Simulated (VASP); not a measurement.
Crystal: AgCl.

```
Ag Cl
1.0
     3.91668    0.00000    0.19365
     0.00000    3.92125    0.00000
    -0.27301    0.00000    5.53753
Ag Cl
2 2
Cartesian
  0.9111 0.9803 1.4328
  2.7325 2.9409 4.2984
  2.8694 2.9409 1.5296
  0.7743 0.9803 4.2016
```

Base run:

* Program: VASP 6.6.1
* Functional: PBE
* Potentials or basis: VASP PAW PBE potentials, release 64 (Ag, Cl)
* Cutoff: 520 eV
* k mesh: 6 × 6 × 6
* Occupations: fermi-dirac, width 0.02 eV
* Spin: no spin polarisation

Its results: band gap on the k mesh 0.91 eV; pressure 1.5 GPa.

Task: The run is repeated on the same cell with these changes: functional from PBE to r2SCAN; k mesh from 6 × 6 × 6 to 6 × 6 × 4. What comes out?

Result: Band gap on the k mesh 1.42 eV; pressure -0.1 GPa.

Several settings changed at once.

Caveats: the PAW data sets were made with another functional, which shifts forces and pressure a little (at least some runs).

A k mesh can miss the band edges.

Wall-clock times with 4 atoms in the input: PBE single point, 85 s; r2SCAN single point, 3 min. They ran on one MPI rank of Intel Xeon 6975P-C (Granite Rapids). Launch command: `mpirun -np 1 vasp_std > vasp.out`. This isn't a like-for-like benchmark. The hosts were shared with other jobs, which can slow a run.
